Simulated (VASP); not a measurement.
# TiO (Pm-3m) in VASP: a series of runs

Runs on TiO. Level: PBEsol. Tasks: single point, relaxation of cell and atoms.

Program: VASP 6.6.1. These are calculated values, not measurements. Logs are shortened: lines on timing, memory, paths and dates and some standing lists are left out, and cuts for length are marked.

## Step 1: The cell of the first run

Symmetry: Pm-3m, No. 221, cubic system. Conventional cell: a = 4.034 Å, b = 4.034 Å, c = 4.034 Å, α = 90.00°, β = 90.00°, γ = 90.00°. Ti (site symmetry 4/mmm) has 4 O at 2.02 Å within 2.7 Å. O (site symmetry 4/mmm) has 4 Ti at 2.02 Å within 2.7 Å.

## Step 2: Single point, PBEsol

The input, INCAR:

```
SYSTEM = TiO
  PREC = Accurate
  ENCUT = 520
  EDIFF = 1E-6
  ISMEAR = 0
  SIGMA = 0.1
  LREAL = .False.
  LASPH = .True.
  NELM = 100
  ALGO = Normal
  ISIF = 2
  LWAVE = .False.
  LCHARG = .False.
  GGA = PS
  NBANDS = 36
```

The input, KPOINTS:

```
Automatic mesh
0
Gamma
  10 10 10
  0 0 0
```

The input, POSCAR:

```
TiO
1.0
    4.0335005750      0.0000000000      0.0000000000
    0.0000000000      4.0335005750      0.0000000000
    0.0000000000      0.0000000000      4.0335005750
Ti O
3 3
Direct
    0.5000000000      0.5000000000      0.0000000000
    0.0000000000      0.5000000000      0.5000000000
    0.5000000000      0.0000000000      0.5000000000
    0.0000000000      0.5000000000      0.0000000000
    0.5000000000      0.0000000000      0.0000000000
    0.0000000000      0.0000000000      0.5000000000
```

Potentials or basis: VASP PAW PBE potentials, release 64 (Ti_sv, O).

Run with:

```sh
$ cat potpaw_PBE.64/Ti_sv/POTCAR potpaw_PBE.64/O/POTCAR > POTCAR
$ mpirun -np 1 vasp_std > vasp.out
```

OUTCAR:

```text
SYSTEM = TiO
   PREC = Accurate
   ENCUT = 520
   EDIFF = 1E-6
   ISMEAR = 0
   LREAL = .False.
   LASPH = .True.
   NELM = 100
   ISIF = 2
   GGA = PS

 ion  position               nearest neighbor table
   1  0.500  0.500  0.000-   4 2.02   5 2.02   5 2.02   4 2.02   2 2.85   3 2.85   3 2.85   2 2.85
                             3 2.85   2 2.85   3 2.85   2 2.85
   2  0.000  0.500  0.500-   4 2.02   6 2.02   4 2.02   6 2.02   1 2.85   1 2.85   3 2.85   3 2.85
                             1 2.85   3 2.85   1 2.85   3 2.85
   3  0.500  0.000  0.500-   5 2.02   6 2.02   5 2.02   6 2.02   1 2.85   1 2.85   1 2.85   2 2.85
                             1 2.85   2 2.85   2 2.85   2 2.85
   4  0.000  0.500  0.000-   1 2.02   2 2.02   2 2.02   1 2.02
   5  0.500  0.000  0.000-   1 2.02   3 2.02   3 2.02   1 2.02
   6  0.000  0.000  0.500-   2 2.02   3 2.02   2 2.02   3 2.02

  LATTYP: Found a simple cubic cell.
 ALAT       =     4.0335005750

  Lattice vectors:

 A1 = (   4.0335005750,   0.0000000000,   0.0000000000)
 A2 = (   0.0000000000,   4.0335005750,   0.0000000000)
 A3 = (   0.0000000000,   0.0000000000,   4.0335005750)

Analysis of symmetry for initial positions (statically):
=====================================================================
 Subroutine PRICEL returns:
 Original cell was already a primitive cell.

 Routine SETGRP: Setting up the symmetry group for a
 simple cubic supercell.

 Subroutine GETGRP returns: Found 48 space group operations
 (whereof 48 operations were pure point group operations)
 out of a pool of 48 trial point group operations.

The static configuration has the point symmetry O_h .

Analysis of symmetry for dynamics (positions and initial velocities):
=====================================================================
 Subroutine PRICEL returns:
 Original cell was already a primitive cell.

 Routine SETGRP: Setting up the symmetry group for a
 simple cubic supercell.

 Subroutine GETGRP returns: Found 48 space group operations
 (whereof 48 operations were pure point group operations)
 out of a pool of 48 trial point group operations.

The dynamic configuration has the point symmetry O_h .

 Subroutine INISYM returns: Found 48 space group operations
 (whereof 48 operations are pure point group operations),
 and found     1 'primitive' translations

----------------------------------------------------------------------------------------

[... 103 lines left out ...]
   NSW    =      0    number of steps for IOM
   IBRION =     -1    ionic relax: 0-MD 1-quasi-New 2-CG
   NFREE  =      0    steps in history (QN), initial steepest desc. (CG)
   ISIF   =      2    stress and relaxation
   ISYM   =      2    0-nonsym 1-usesym 2-fastsym
   POTIM  = 0.5000    time-step for ionic-motion
   TEBEG  =    0.0;   TEEND  =   0.0 temperature during run
   PSTRESS=    0.0 pullay stress
   NELECT =      54.0000    total number of electrons
   NUPDOWN=      -1.0000    fix difference up-down
   EMIN   =  10.00;   EMAX   =-10.00  energy-range for DOS
   EFERMI =   0.00;   METHOD = LEGACY
   ISMEAR =     0;   SIGMA  =   0.10  broadening in eV -4-tet -1-fermi 0-gaus
   EFERMI_NEDOS =   21; number of points for ismear=-14 and -15
   IALGO  =     38    algorithm
   IMIX   =      4    mixing-type and parameters
     AMIX     =   0.40;   BMIX     =  1.00
     AMIX_MAG =   1.60;   BMIX_MAG =  1.00
  volume/ion in A,a.u.               =      10.94        73.81
  Fermi-wavevector in a.u.,A,eV,Ry     =   1.534113  2.899053 32.021340  2.353502
  Thomas-Fermi vector in A             =   2.641086
   LORBIT       =      0    0 simple, 1 ext, 2 COOP (PROOUT), +10 PAW based schemes
   GGA     = PS    functional components
   LHFCALC =     F    Hartree Fock is set to
   AEXX    =    0.0000 exact exchange contribution
   IVDW    =     0    specifies the selected vdW correction
   LEPSILON=     F    determine dielectric tensor
   LRPA    =     F    only Hartree local field effects (RPA)
 non-spin polarized calculation
 Gauss-broadening in eV      SIGMA  =   0.10
  energy-cutoff  :      520.00
  volume of cell :       65.62
 maximum number of plane-waves:      1791
 NGX is ok and might be reduce to    30

 number of electron      53.9999972 magnetization

 Free energy of the ion-electron system (eV)
  ---------------------------------------------------
  ext. energy  EPLUGINS =         0.00000000
  ---------------------------------------------------
  free energy    TOTEN  =       -56.00706850 eV

  energy without entropy =      -55.98155434  energy(sigma->0) =      -55.99431142

 E-fermi :   8.3672     XC(G=0): -12.2562

 val. band max:        8.3606808456   @ k =   0.5000   0.5000   0.0000
 cond. band min:       8.3707135397   @ k =   0.4000   0.3000   0.2000
 fundamental gap:      0.0100326941
 Fermi energy:         8.3672469213

 k-point     1 :       0.0000    0.0000    0.0000
  band No.  band energies     occupation
      1     -48.5636      2.00000
      2     -48.3965      2.00000
      3     -48.3965      2.00000
      4     -25.1941      2.00000
      5     -25.1941      2.00000
      6     -25.1941      2.00000
[... 925 lines left out ...]
     35      11.4866      0.00000
     36      11.5827      0.00000

 [... further k-points ...]

------------------------ aborting loop because EDIFF is reached ----------------------------------------

  FORCE on cell =-STRESS in cart. coord.  units (eV):
  Direction    XX          YY          ZZ          XY          YZ          ZX
  --------------------------------------------------------------------------------------
  -------------------------------------------------------------------------------------
  Total        0.2097878      0.2097878      0.2097878      0.0000000     -0.0000000      0.0000000
  in kB        5.1220576      5.1220576      5.1220576      0.0000000     -0.0000000      0.0000000
  external PRESSURE =       5.1220576 kB  Pullay stress =       0.0000000 kB

 VOLUME and BASIS-vectors are now :
 -----------------------------------------------------------------------------
  energy-cutoff  :      520.00
  volume of cell :       65.62
      direct lattice vectors                 reciprocal lattice vectors
     4.033500575  0.000000000  0.000000000     0.247923604  0.000000000  0.000000000
     0.000000000  4.033500575  0.000000000     0.000000000  0.247923604  0.000000000
     0.000000000  0.000000000  4.033500575     0.000000000  0.000000000  0.247923604

 POSITION                                       TOTAL-FORCE (eV/Angst)
 -----------------------------------------------------------------------------------
      2.01675      2.01675      0.00000         0.000000      0.000000      0.000000
      0.00000      2.01675      2.01675         0.000000      0.000000      0.000000
      2.01675      0.00000      2.01675         0.000000      0.000000      0.000000
      0.00000      2.01675      0.00000         0.000000      0.000000      0.000000
      2.01675      0.00000      0.00000         0.000000      0.000000      0.000000
      0.00000      0.00000      2.01675         0.000000      0.000000      0.000000
 -----------------------------------------------------------------------------------
    total drift:                                0.000000      0.000000     -0.000000

  FREE ENERGIE OF THE ION-ELECTRON SYSTEM (eV)
  ---------------------------------------------------
  free  energy   TOTEN  =       -56.0070685032 eV

  energy  without entropy=      -55.9815543421  energy(sigma->0) =      -55.99431142
```

OSZICAR:

```text
N       E                     dE             d eps       ncg     rms          rms(c)
DAV:   1     0.781932815143E+03    0.78193E+03   -0.27528E+04  4152   0.188E+03
DAV:   2     0.607840263067E+02   -0.72115E+03   -0.69506E+03  4100   0.565E+02
DAV:   3    -0.575904161778E+02   -0.11837E+03   -0.11580E+03  6164   0.204E+02
DAV:   4    -0.658420185740E+02   -0.82516E+01   -0.82080E+01  5904   0.528E+01
DAV:   5    -0.662221751373E+02   -0.38016E+00   -0.37996E+00  5852   0.966E+00    0.276E+01
DAV:   6    -0.561744233022E+02    0.10048E+02   -0.57714E+01  5748   0.619E+01    0.961E+00
DAV:   7    -0.560234194927E+02    0.15100E+00   -0.58748E+00  5340   0.148E+01    0.631E+00
DAV:   8    -0.560002279220E+02    0.23192E-01   -0.62112E-01  5328   0.548E+00    0.124E+00
DAV:   9    -0.560031488423E+02   -0.29209E-02   -0.10690E-01  5644   0.211E+00    0.109E+00
DAV:  10    -0.560071051364E+02   -0.39563E-02   -0.14318E-02  5056   0.993E-01    0.140E-01
DAV:  11    -0.560070915295E+02    0.13607E-04   -0.25154E-03  6028   0.388E-01    0.959E-02
DAV:  12    -0.560070676438E+02    0.23886E-04   -0.40753E-04  5348   0.146E-01    0.158E-02
DAV:  13    -0.560070680278E+02   -0.38403E-06   -0.20696E-05  5544   0.336E-02    0.131E-02
DAV:  14    -0.560070685032E+02   -0.47542E-06   -0.47638E-06  4552   0.150E-02
   1 F= -.56007069E+02 E0= -.55994311E+02  d E =-.255142E-01
```

stdout:

```text
POSCAR found type information on POSCAR TiO
 POSCAR found :  2 types and       6 ions
 scaLAPACK will be used
 -----------------------------------------------------------------------------
|                                                                             |
|                                                                             |
|     You enforced a specific xc type in the INCAR file but a different       |
|     I HOPE YOU KNOW WHAT YOU ARE DOING!                                     |
|                                                                             |
 -----------------------------------------------------------------------------

 LDA part: xc-table for (Slater+PW92), standard interpolation
 POSCAR, INCAR and KPOINTS ok, starting setup
 FFT: planning ... GRIDC
 FFT: planning ... GRID_SOFT
 FFT: planning ... GRID
 WAVECAR not read
 entering main loop
```

Run time: 52 s. Hardware: 1 thread of Intel Xeon 6975P-C (Granite Rapids), shared host; peak memory 0.23 GiB.

What came out:

- Free energy: -56.0071 eV
- Pressure: 0.5 GPa
- Band gap on the k mesh: zero (bands 27 and 28 overlap by 2.01 eV)

Caveat: the PAW data sets were made with another functional, which shifts forces and pressure a little; semilocal functionals often make such compounds metallic where correlation or magnetic order opens a gap, which also shifts bond lengths.

## Step 3: Relaxation of cell and atoms, PBEsol

This run uses another cell than the first one, of 11.31 Å³/atom.

The input, INCAR:

```
SYSTEM = TiO
PREC = Accurate ; ENCUT = 600
EDIFF = 1E-6 ; ISMEAR = 0
SIGMA = 0.1 ; LREAL = .False.
LASPH = .True. ; NELM = 80
ALGO = Normal ; ISIF = 3
LWAVE = .False. ; LCHARG = .False.
GGA = PS ; IBRION = 2
NSW = 70 ; EDIFFG = -0.005
```

KPOINTS is that of step 2.

POSCAR: that of step 2 with these lines changed.

```diff
@@ -2,5 +2,5 @@
 1.0
-    4.0335005750      0.0000000000      0.0000000000
-    0.0000000000      4.0335005750      0.0000000000
-    0.0000000000      0.0000000000      4.0335005750
+    4.0790869928      0.0000000000      0.0000000000
+    0.0000000000      4.0790869928      0.0000000000
+    0.0000000000      0.0000000000      4.0790869928
 Ti O
```

Potentials or basis: VASP PAW PBE potentials, release 64 (Ti_sv, O).

Run with:

```sh
$ cat potpaw_PBE.64/Ti_sv/POTCAR potpaw_PBE.64/O/POTCAR > POTCAR
$ mpirun -np 1 vasp_std > vasp.out
```

It took 3.1 min on 1 thread of Intel Xeon 6975P-C (Granite Rapids), shared host; peak memory 0.28 GiB.

The run converged. Its results:

```yaml
Free_energy: -56.0179 eV
Relaxed_volume: 10.95 Å³/atom
Relaxed_cell: a = 4.035 Å, b = 4.035 Å, c = 4.035 Å, α = 90.00°, β = 90.00°, γ = 90.00°
Space_group_after_relaxing_to_0.1_Å: Pm-3m (No. 221)
Energy_gained_by_relaxing: 7.8 meV/atom
Ionic_steps: 4
Pressure_after_relaxing: 0.1 GPa
Band_gap_on_the_k_mesh: zero (bands 27 and 28 overlap by 2.00 eV)
```

Step by step:
```tsv
step	energy change (eV)	largest force (eV/Å)	pressure (GPa)	volume (Å³)
1	0.0000	0.0000	-6.82	67.87
2	0.0218	0.0000	9.25	63.25
3	-0.0469	0.0000	-0.08	65.73
4	-0.0469	0.0000	0.06	65.69
```

Final structure:
```
Ti O
1.0
     4.03490    0.00000    0.00000
     0.00000    4.03490    0.00000
     0.00000    0.00000    4.03490
Ti O
3 3
Direct
  0.50000 0.50000 0.00000
  0.00000 0.50000 0.50000
  0.50000 0.00000 0.50000
  0.00000 0.50000 0.00000
  0.50000 0.00000 0.00000
  0.00000 0.00000 0.50000
```

Levels at points of the mesh, in eV from the Fermi level:
| k point | band 24 | band 25 | band 26 | band 27 | band 28 | band 29 | band 30 | band 31 |
| --- | --- | --- | --- | --- | --- | --- | --- | --- |
| (0.00, 0.00, 0.00) | -3.04 | -3.04 | -1.59 | -1.59 | -1.59 | 1.36 | 1.36 | 1.36 |
| (0.50, 0.00, 0.00) | -3.72 | -2.68 | -1.18 | 0.41 | 0.41 | 0.75 | 1.37 | 1.62 |
| (0.50, 0.50, 0.00) | -2.56 | -1.34 | -0.79 | -0.01 | -0.01 | 1.95 | 2.00 | 2.06 |
| (0.50, 0.50, 0.50) | -3.00 | -0.67 | -0.67 | -0.67 | 0.60 | 2.75 | 2.75 | 2.75 |

Caveat: the PAW data sets were made with another functional, which shifts forces and pressure a little; semilocal functionals often make such compounds metallic where correlation or magnetic order opens a gap, which also shifts bond lengths.

(Continued in part 2 of 2.)
